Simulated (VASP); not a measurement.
# Rb (Cmcm) in VASP: notebook

The runs below take Rb through single point, with PBE+D3(BJ).

All numbers are computed with VASP 6.6.1; they aren't measurements. Logs are shortened: lines on timing, memory, paths and dates and some standing lists are left out, and cuts for length are marked.

## 1. The cell of the first run

Symmetry: Cmcm, No. 63, orthorhombic system. Conventional cell: a = 4.657 Å, b = 8.150 Å, c = 9.080 Å, α = 90.00°, β = 90.00°, γ = 90.00°.

## 2. Single point, PBE+D3(BJ) (86.15 Å³/atom)

INCAR

```
SYSTEM = Rb
ALGO = Fast
EDIFF = 1E-7
ENCUT = 520
GGA = PE
ISIF = 2
ISMEAR = 0
IVDW = 12
LASPH = .True.
LCHARG = .False.
LREAL = .False.
LWAVE = .False.
NBANDS = 16
NELM = 80
PREC = Accurate
SIGMA = 0.15
```

KPOINTS

```
k-points
0
Gamma
  12 12 6
  0 0 0
```

POSCAR

```
Rb
1.0
    2.3283896903     -4.0749028673      0.0000000000
    2.3283896903      4.0749028673      0.0000000000
    0.0000000000      0.0000000000      9.0803321362
Rb
2
Direct
    0.8359965595      0.1640034405      0.7500000000
    0.1640034405      0.8359965595      0.2500000000
```

Potentials or basis: VASP PAW PBE potentials, release 64 (Rb_sv).

Run with:

```sh
$ cat potpaw_PBE.64/Rb_sv/POTCAR > POTCAR
$ mpirun -np 1 vasp_std > vasp.out
```

OUTCAR:

```text
SYSTEM = Rb
   EDIFF = 1E-7
   ENCUT = 520
   GGA = PE
   ISIF = 2
   ISMEAR = 0
   IVDW = 12
   LASPH = .True.
   LREAL = .False.
   NELM = 80
   PREC = Accurate
 IVDW          = 12

 ion  position               nearest neighbor table
   1  0.836  0.164  0.750-   2 5.27   2 5.27   2 5.29   2 5.29   2 5.29   2 5.29
   2  0.164  0.836  0.250-   1 5.27   1 5.27   1 5.29   1 5.29   1 5.29   1 5.29

  LATTYP: Found a base centered orthorhombic cell.
 ALAT       =     4.6567793806
 B/A-ratio  =     1.7500948764
 C/A-ratio  =     1.9499167545

  Lattice vectors:

 A1 = (   2.3283896903,  -4.0749028673,   0.0000000000)
 A2 = (   2.3283896903,   4.0749028673,   0.0000000000)
 A3 = (   0.0000000000,   0.0000000000,   9.0803321362)

Analysis of symmetry for initial positions (statically):
=====================================================================
 Subroutine PRICEL returns:
 Original cell was already a primitive cell.

 Routine SETGRP: Setting up the symmetry group for a
 base centered orthorhombic supercell.

 Subroutine GETGRP returns: Found  8 space group operations
 (whereof  4 operations were pure point group operations)
 out of a pool of  8 trial point group operations.

The static configuration has the point symmetry C_2h.
 The point group associated with its full space group is D_2h.

Analysis of symmetry for dynamics (positions and initial velocities):
=====================================================================
 Subroutine PRICEL returns:
 Original cell was already a primitive cell.

 Routine SETGRP: Setting up the symmetry group for a
 base centered orthorhombic supercell.

 Subroutine GETGRP returns: Found  8 space group operations
 (whereof  4 operations were pure point group operations)
 out of a pool of  8 trial point group operations.

The dynamic configuration has the point symmetry C_2h.
 The point group associated with its full space group is D_2h.

 Subroutine INISYM returns: Found  8 space group operations
 (whereof  4 operations are pure point group operations),
 and found     1 'primitive' translations

----------------------------------------------------------------------------------------

                                     Primitive cell

  volume of cell :     172.3077

  direct lattice vectors                    reciprocal lattice vectors
     2.328389690 -4.074902867  0.000000000     0.214740686 -0.122702311  0.000000000
     2.328389690  4.074902867  0.000000000     0.214740686  0.122702311  0.000000000
     0.000000000  0.000000000  9.080332136     0.000000000  0.000000000  0.110128130

  length of vectors
     4.693211260  4.693211260  9.080332136     0.247324523  0.247324523  0.110128130

  position of ions in fractional coordinates (direct lattice)
     0.835996560  0.164003440  0.750000000
     0.164003440  0.835996560  0.250000000

  ion indices of the primitive-cell ions
   primitive index   ion index
                 1           1
                 2           2

----------------------------------------------------------------------------------------

 KPOINTS: k-points

Automatic generation of k-mesh.
 Grid dimensions read from file:
 generate k-points for:   12   12    6

 Generating k-lattice:

  Cartesian coordinates                     Fractional coordinates (reciprocal lattice)
     0.017895057 -0.010225193  0.000000000     0.083333333  0.000000000  0.000000000
     0.017895057  0.010225193  0.000000000     0.000000000  0.083333333  0.000000000
     0.000000000  0.000000000  0.018354688     0.000000000  0.000000000  0.166666667

  Length of vectors
     0.020610377  0.020610377  0.018354688

  Shift w.r.t. Gamma in fractional coordinates (k-lattice)
     0.000000000  0.000000000  0.000000000

 Subroutine IBZKPT returns following result:
 ===========================================

 Found    172 irreducible k-points:

 Following reciprocal coordinates:
            Coordinates               Weight
  0.000000  0.000000  0.000000      1.000000
  0.083333  0.000000  0.000000      4.000000
  0.166667  0.000000  0.000000      4.000000
  0.250000  0.000000  0.000000      4.000000
  0.333333  0.000000  0.000000      4.000000
  0.416667  0.000000  0.000000      4.000000
[... 16 lines left out ...]
  0.500000  0.166667  0.000000      4.000000
 -0.416667  0.166667  0.000000      4.000000
 [... further k-points ...]
   k-points           NKPTS =    172   k-points in BZ     NKDIM =    172   number of bands    NBANDS=     16
   number of dos      NEDOS =    301   number of ions     NIONS =      2
   total plane-waves  NPLWV =  90720
   dimension x,y,z NGX =    36 NGY =   36 NGZ =   70
   dimension x,y,z NGXF=    72 NGYF=   72 NGZF=  140
   ions per type =               2
   NGX,Y,Z   is equivalent  to a cutoff of  12.75, 12.75, 12.82 a.u.
   NGXF,Y,Z  is equivalent  to a cutoff of  25.50, 25.50, 25.63 a.u.
 SYSTEM =  Rb
   PREC   = accura    normal or accurate (medium, high low for compatibility)
   ISTART =      0    job   : 0-new  1-cont  2-samecut
   ICHARG =      2    charge: 1-file 2-atom 10-const
   ISPIN  =      1    spin polarized calculation?
   LNONCOLLINEAR =      F non collinear calculations
   LSORBIT =      F    spin-orbit coupling
   LASPH  =      T    aspherical Exc in radial PAW
   ENCUT  =  520.0 eV  38.22 Ry    6.18 a.u.   8.73  8.73 16.88*2*pi/ulx,y,z
   NELM   =     80;   NELMIN=  2; NELMDL= -5     # of ELM steps
   EDIFF  = 0.1E-06   stopping-criterion for ELM
   LREAL  =      F    real-space projection
   EDIFFG = 0.1E-05   stopping-criterion for IOM
   NSW    =      0    number of steps for IOM
   IBRION =     -1    ionic relax: 0-MD 1-quasi-New 2-CG
   NFREE  =      0    steps in history (QN), initial steepest desc. (CG)
   ISIF   =      2    stress and relaxation
   ISYM   =      2    0-nonsym 1-usesym 2-fastsym
   POTIM  = 0.5000    time-step for ionic-motion
   TEBEG  =    0.0;   TEEND  =   0.0 temperature during run
   PSTRESS=    0.0 pullay stress
   NELECT =      18.0000    total number of electrons
   NUPDOWN=      -1.0000    fix difference up-down
   EMIN   =  10.00;   EMAX   =-10.00  energy-range for DOS
   EFERMI =   0.00;   METHOD = LEGACY
   ISMEAR =     0;   SIGMA  =   0.15  broadening in eV -4-tet -1-fermi 0-gaus
   EFERMI_NEDOS =   21; number of points for ismear=-14 and -15
   IALGO  =     68    algorithm
   IMIX   =      4    mixing-type and parameters
     AMIX     =   0.40;   BMIX     =  1.00
     AMIX_MAG =   1.60;   BMIX_MAG =  1.00
  volume/ion in A,a.u.               =      86.15       581.39
  Fermi-wavevector in a.u.,A,eV,Ry     =   0.771017  1.457011  8.088223  0.594468
  Thomas-Fermi vector in A             =   1.872345
   LORBIT       =      0    0 simple, 1 ext, 2 COOP (PROOUT), +10 PAW based schemes
   GGA     = PE    functional components
   LHFCALC =     F    Hartree Fock is set to
   AEXX    =    0.0000 exact exchange contribution
   IVDW    =    12    specifies the selected vdW correction
   LEPSILON=     F    determine dielectric tensor
   LRPA    =     F    only Hartree local field effects (RPA)
 non-spin polarized calculation
 RMM-DIIS sequential band-by-band and
 Gauss-broadening in eV      SIGMA  =   0.15
  energy-cutoff  :      520.00
  volume of cell :      172.31
 maximum number of plane-waves:      4676
   NGX = 17   NGY = 17   NGZ = 33

 number of electron      18.0000000 magnetization

 Free energy of the ion-electron system (eV)
  ---------------------------------------------------
  ext. energy  EPLUGINS =         0.00000000
  ---------------------------------------------------
  free energy    TOTEN  =        -1.82692830 eV

  energy without entropy =       -1.80753286  energy(sigma->0) =       -1.81723058

 E-fermi :   0.1541     XC(G=0):  -5.5939

 val. band max:        0.1410695069   @ k =   0.5000   0.1667   0.1667
 cond. band min:       0.1609298327   @ k =   0.3333   0.1667   0.1667
 fundamental gap:      0.0198603257
 Fermi energy:         0.1540647371

 k-point     1 :       0.0000    0.0000    0.0000
  band No.  band energies     occupation
      1     -28.7590      2.00000
      2     -28.7571      2.00000
      3     -12.8755      2.00000
      4     -12.8083      2.00000
      5     -12.7873      2.00000
      6     -12.7854      2.00000
[... 8 lines left out ...]
     15       4.1438      0.00000
     16       4.2146      0.00000

 k-point     2 :       0.0833    0.0000    0.0000
  band No.  band energies     occupation
      1     -28.7585      2.00000
      2     -28.7566      2.00000
      3     -12.8729      2.00000
      4     -12.8079      2.00000
      5     -12.7964      2.00000
      6     -12.7915      2.00000
[... 8 lines left out ...]
     15       3.9999      0.00000
     16       4.2535      0.00000

 k-point     3 :       0.1667    0.0000    0.0000
  band No.  band energies     occupation
      1     -28.7570      2.00000
      2     -28.7553      2.00000
      3     -12.8658      2.00000
      4     -12.8249      2.00000
      5     -12.8199      2.00000
      6     -12.8068      2.00000
[... 8 lines left out ...]
     15       4.0577      0.00000
     16       4.1993      0.00000

 k-point     4 :       0.2500    0.0000    0.0000
  band No.  band energies     occupation
      1     -28.7550      2.00000
      2     -28.7536      2.00000
      3     -12.8637      2.00000
      4     -12.8580      2.00000
      5     -12.8554      2.00000
      6     -12.8063      2.00000
[... 8 lines left out ...]
     15       3.6334      0.00000
     16       4.4201      0.00000
[... 324 lines left out ...]
 k-point    22 :       0.4167    0.1667    0.0000
  band No.  band energies     occupation
      1     -28.7504      2.00000
      2     -28.7499      2.00000
      3     -12.9272      2.00000
      4     -12.9193      2.00000
      5     -12.8483      2.00000
      6     -12.8392      2.00000
[... 8 lines left out ...]
     15       3.2284      0.00000
     16       3.8189      0.00000

 k-point    23 :       0.5000    0.1667    0.0000
  band No.  band energies     occupation
      1     -28.7509      2.00000
      2     -28.7503      2.00000
      3     -12.9188      2.00000
      4     -12.9118      2.00000
      5     -12.8444      2.00000
      6     -12.8358      2.00000
[... 8 lines left out ...]
     15       3.2597      0.00000
     16       3.8439      0.00000

 k-point    24 :      -0.4167    0.1667    0.0000
  band No.  band energies     occupation
      1     -28.7523      2.00000
      2     -28.7514      2.00000
      3     -12.8985      2.00000
      4     -12.8945      2.00000
      5     -12.8396      2.00000
      6     -12.8322      2.00000
[... 8 lines left out ...]
     15       3.3986      0.00000
     16       3.9813      0.00000

 [... further k-points ...]

------------------------ aborting loop because EDIFF is reached ----------------------------------------

 Edisp (eV)   -0.21245

 E8    (eV) :    -0.1212

  FORCE on cell =-STRESS in cart. coord.  units (eV):
  Direction    XX          YY          ZZ          XY          YZ          ZX
  --------------------------------------------------------------------------------------
  -------------------------------------------------------------------------------------
  Total       0.39755     0.36920    -0.57881     0.00000     0.00000     0.00000
  in kB       3.69653     3.43291    -5.38202     0.00000     0.00000     0.00000
  external pressure =        0.58 kB  Pullay stress =        0.00 kB

 VOLUME and BASIS-vectors are now :
 -----------------------------------------------------------------------------
  energy-cutoff  :      520.00
  volume of cell :      172.31
      direct lattice vectors                 reciprocal lattice vectors
     2.328389690 -4.074902867  0.000000000     0.214740686 -0.122702311  0.000000000
     2.328389690  4.074902867  0.000000000     0.214740686  0.122702311  0.000000000
     0.000000000  0.000000000  9.080332136     0.000000000  0.000000000  0.110128130

 POSITION                                       TOTAL-FORCE (eV/Angst)
 -----------------------------------------------------------------------------------
      2.32839     -2.73831      6.81025         0.000000      0.000050      0.000000
      2.32839      2.73831      2.27008         0.000000     -0.000050     -0.000000
 -----------------------------------------------------------------------------------
    total drift:                               -0.000000     -0.000000      0.000000

  FREE ENERGIE OF THE ION-ELECTRON SYSTEM (eV)
  ---------------------------------------------------
  free  energy   TOTEN  =        -2.0393748696 eV

  energy  without entropy=       -2.0199794303  energy(sigma->0) =       -2.02967715
```

Run time: 3.7 min. Hardware: 1 thread of Intel Xeon 6975P-C (Granite Rapids), shared host; peak memory 0.55 GiB.

Results:

```
Free energy                : -2.0394 eV
Pressure                   : 0.1 GPa
Band gap on the k mesh     : zero (bands 9 and 10 overlap by 2.71 eV)
Dispersion energy per atom : -0.106 eV
```

Stress tensor (GPa, compression positive):
```
 0.37  0.00  0.00
 0.00  0.34  0.00
 0.00  0.00 -0.54
```

## 3. Single point, PBE+D3(BJ) (86.15 Å³/atom)

INCAR

```
  PREC = Accurate
  ENCUT = 520
  EDIFF = 1E-7
  ISMEAR = 0
  SIGMA = 0.15
  LREAL = False
  LASPH = True
  NELM = 80
  ALGO = Fast
  ISIF = 2
  LWAVE = False
  LCHARG = False
  GGA = PE
  IVDW = 12
  NBANDS = 16
```

KPOINTS

```
regular mesh
0
Gamma
  12 12 6
```

POSCAR

```
Rb
1.0
    2.5245805319     -4.4182554539      0.0000000000
    2.5245805319      4.4182554539      0.0000000000
    0.0000000000      0.0000000000      7.7238638857
Rb
2
Direct
    0.8359965595      0.1640034405      0.7500000000
    0.1640034405      0.8359965595      0.2500000000
```

Potentials or basis: VASP PAW PBE potentials, release 64 (Rb_sv).

Run with:

```sh
$ cat potpaw_PBE.64/Rb_sv/POTCAR > POTCAR
$ mpirun -np 1 vasp_std > vasp.out
```

It took 4.3 min on 1 thread of Intel Xeon 6975P-C (Granite Rapids), shared host; peak memory 0.56 GiB.

It converged, with:

- Free energy: -2.0865 eV
- Pressure: 0.0 GPa
- Band gap on the k mesh: zero (bands 9 and 10 overlap by 2.29 eV)
- Dispersion energy per atom: -0.107 eV

Stress tensor (GPa, compression positive):
```
-0.08  0.00  0.00
 0.00 -0.09  0.00
 0.00  0.00  0.17
```

Levels at points of the mesh, in eV from the Fermi level:
| k point | band 7 | band 8 | band 9 | band 10 | band 11 | band 12 |
| --- | --- | --- | --- | --- | --- | --- |
| (0.00, 0.00, 0.00) | -12.91 | -12.91 | -2.05 | 0.29 | 0.92 | 3.32 |
| (0.50, 0.00, 0.00) | -12.94 | -12.92 | -0.04 | 0.25 | 1.36 | 1.50 |
| (0.50, 0.50, 0.00) | -12.94 | -12.92 | -0.06 | 0.21 | 1.38 | 1.53 |
| (0.00, 0.00, 0.50) | -12.92 | -12.92 | -1.27 | -1.27 | 2.60 | 2.60 |
| (0.50, 0.00, 0.50) | -12.94 | -12.94 | 0.38 | 0.38 | 0.92 | 0.92 |
| (0.50, 0.50, 0.50) | -12.93 | -12.93 | 0.36 | 0.36 | 0.90 | 0.90 |

## 4. Single point, PBE+D3(BJ) (86.15 Å³/atom)

INCAR

```
SYSTEM = Rb
ALGO = Fast
EDIFF = 1E-7
ENCUT = 520
GGA = PE
ISIF = 2
ISMEAR = 0
IVDW = 12
LASPH = .TRUE.
LCHARG = .TRUE.
LELF = .TRUE.
LREAL = .FALSE.
LVHAR = .TRUE.
LWAVE = .FALSE.
NBANDS = 16
NELM = 60
PREC = Accurate
SIGMA = 0.15
```

KPOINTS

```
k-points
0
G
  12 12 6
  0 0 0
```

POSCAR

```
Rb
1.0
    2.4245148050     -4.2431309380      0.0000000000
    2.4245148050      4.2431309380      0.0000000000
    0.0000000000      0.0000000000      8.3745868078
Rb
2
Direct
    0.8359965595      0.1640034405      0.7500000000
    0.1640034405      0.8359965595      0.2500000000
```

Run with:

```sh
$ cat potpaw_PBE.64/Rb_sv/POTCAR > POTCAR
$ mpirun -np 1 vasp_std > vasp.out
```

Run time: 3.7 min. Hardware: 1 thread of Intel Xeon 6975P-C (Granite Rapids), shared host; peak memory 0.54 GiB.

It converged, with:

```yaml
Free_energy: -2.0883 eV
Pressure: 0.0 GPa
Band_gap_on_the_k_mesh: zero (bands 9 and 10 overlap by 2.49 eV)
Dispersion_energy_per_atom: -0.107 eV
```

Stress tensor (GPa, compression positive):
```
 0.09  0.00  0.00
 0.00  0.07  0.00
 0.00  0.00 -0.17
```

Levels at points of the mesh, in eV from the Fermi level:
```tsv
k point	band 7	band 8	band 9	band 10	band 11	band 12
(0.00, 0.00, 0.00)	-12.90	-12.90	-2.04	0.00	0.55	3.37
(0.50, 0.00, 0.00)	-12.93	-12.92	0.12	0.40	1.24	1.57
(0.50, 0.50, 0.00)	-12.93	-12.92	0.10	0.36	1.25	1.59
(0.00, 0.00, 0.50)	-12.91	-12.91	-1.39	-1.39	2.16	2.16
(0.50, 0.00, 0.50)	-12.93	-12.93	0.43	0.43	1.00	1.00
(0.50, 0.50, 0.50)	-12.93	-12.93	0.40	0.40	0.97	0.97
```

[end of part 1 of 2]

The gap in the log of VASP goes by the Fermi energy; the results here count the filled bands.